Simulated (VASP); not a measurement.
Here is a VASP 6.6.1 calculation.

Contents of INCAR:

```
ALGO = Normal
EDIFF = 1E-6
ENCUT = 600
GGA = PE
GGA_COMPAT = F
ISIF = 2
ISMEAR = 0
LASPH = T
LCHARG = F
LREAL = F
LWAVE = F
NBANDS = 21
NELM = 120
PREC = Accurate
SIGMA = 0.15
```

KPOINTS

```
k-points
0
Gamma
  4 4 4
```

Contents of POSCAR:

```
Be3Te2S
1.0
   -1.7858274037      2.5473217289      5.7079878668
    1.7858274037     -2.5473217289      5.7079878668
    1.7858274037      2.5473217289     -5.7079878668
Be Te S
3 2 1
Direct
    0.0000000000      0.0000000000      0.0000000000
    0.6234729682      0.6234729682      0.0000000000
    0.3765270318      0.3765270318      0.0000000000
    0.1631772003      0.6631772003      0.5000000000
    0.8368227997      0.3368227997      0.5000000000
    0.5000000000      0.0000000000      0.5000000000
```

Potentials or basis: VASP PAW PBE potentials, release 64 (Be, Te, S).

Run with:

```console
$ cat potpaw_PBE.64/Be/POTCAR potpaw_PBE.64/Te/POTCAR potpaw_PBE.64/S/POTCAR > POTCAR
$ mpirun -np 1 vasp_std > vasp.out
```

(1) What does it give for the pressure?

(2) Estimate the band gap on the k mesh.

(3) What does it give for the largest force?

## Answers

(1) -0.1 GPa.

(2) zero (bands 12 and 13 overlap by 0.85 eV).

(3) 0.010 eV/Å.

Caveat: the k points lie up to 0.46 Å⁻¹ apart, too coarse for converged energies and pressures of a metal; spin-orbit coupling is left out, which moves the levels of the heavy elements.

Run time: the PBE single point behind this (6 atoms in its input) took 2.8 min of wall time on one MPI rank of Intel Xeon (Emerald Rapids). The host was shared with other jobs.
